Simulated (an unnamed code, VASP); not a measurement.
**P in VASP and in the unnamed code**

```xyz
4
Lattice="1.6582 -5.2420 0.0000 1.6582 5.2420 0.0000 0.0000 0.0000 4.3793" Properties=species:S:1:pos:R:3 pbc="T T T"
P     1.6582   -4.1684    0.3494
P     1.6582   -1.0736    2.5391
P     1.6582    4.1684    4.0299
P     1.6582    1.0736    1.8402
```

Alike in both runs: functional PBE; dispersion D3(BJ); k mesh 14 × 14 × 10; occupations gaussian, width 0.1 eV; no spin polarisation.

The unnamed code relaxed the structure, and its values are those at the end. VASP's run is a single point on that final structure, the one shown.

|  | VASP | unnamed code |
| --- | --- | --- |
| version | VASP 6.6.1 | unnamed code |
| potentials or method | VASP PAW PBE potentials, release 64 (P) | scalar-relativistic, plane waves, PAW |
| plane-wave cutoff (eV) | 520 | 420 |
| valence electrons in the cell | 20 | 20 |

|  | VASP | unnamed code | unnamed code less VASP |
| --- | --- | --- | --- |
| gap on the k mesh at the Fermi level (eV) | none | none | - |
| pressure (GPa) | -2.1 | -1.7 | +0.33 |
| rms of the force components (eV/Å) | 0.032 | 0.001 | -0.0310 |

A gap of «none» marks a metal or a gap that the smearing closes. The unnamed code's warnings: stress scf threshold loose.

Run times:

- unnamed code: 72 s of wall time on 1 thread of an AMD EPYC 7R43 (Zen 3), started by `dft run input.yaml --threads 1 --pin off --max-ram 2560MiB --backend cpu --events-out ev --progress --plain --runs-dir out`.

Each time is that of a single run on a host shared with other jobs, which can slow it. The unnamed code's time covers its whole relaxation, of 4 steps. The unnamed code was a development build.
